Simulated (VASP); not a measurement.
Input of a VASP 6.6.1 run:

Contents of INCAR:

```
ALGO = Fast
EDIFF = 1E-7
EDIFFG = -0.01
ENCUT = 600
GGA = PE
IBRION = 2
ISIF = 3
ISMEAR = 0
LASPH = T
LCHARG = F
LREAL = F
LWAVE = F
NELM = 60
NSW = 100
PREC = Accurate
SIGMA = 0.15
```

File KPOINTS:

```
k-points
0
Gamma
  14 14 8
```

The input POSCAR:

```
Pt
1.0
   -1.5814460448      1.5814460448      1.5814460448
    1.5814460448     -1.5814460448      1.5814460448
    3.1628920897      3.1628920897      0.0000000000
Pt
2
Direct
   -0.0226197854     -0.0229664364     -0.0046203619
    0.5226197854      0.5229664364      0.5046203619
```

Potentials or basis: VASP PAW PBE potentials, release 64 (Pt).

The run is started by

```console
$ cat potpaw_PBE.64/Pt/POTCAR > POTCAR
$ mpirun -np 1 vasp_std > vasp.out
```

(1) Predict the band gap on the k mesh.

(2) Estimate the space group after relaxing (to 0.1 Å).

(3) Predict the relaxed volume.

Answers

(1) zero (bands 10 and 11 overlap by 1.78 eV).

(2) I4/mmm (No. 139).

(3) 15.78 Å³/atom.

Caveat: spin-orbit coupling is left out, which moves the levels of the heavy elements.

The PBE cell relaxation behind this (2 atoms in its input) took 48 min on one MPI rank of Intel Xeon 6975P-C (Granite Rapids). The host was shared with other jobs.
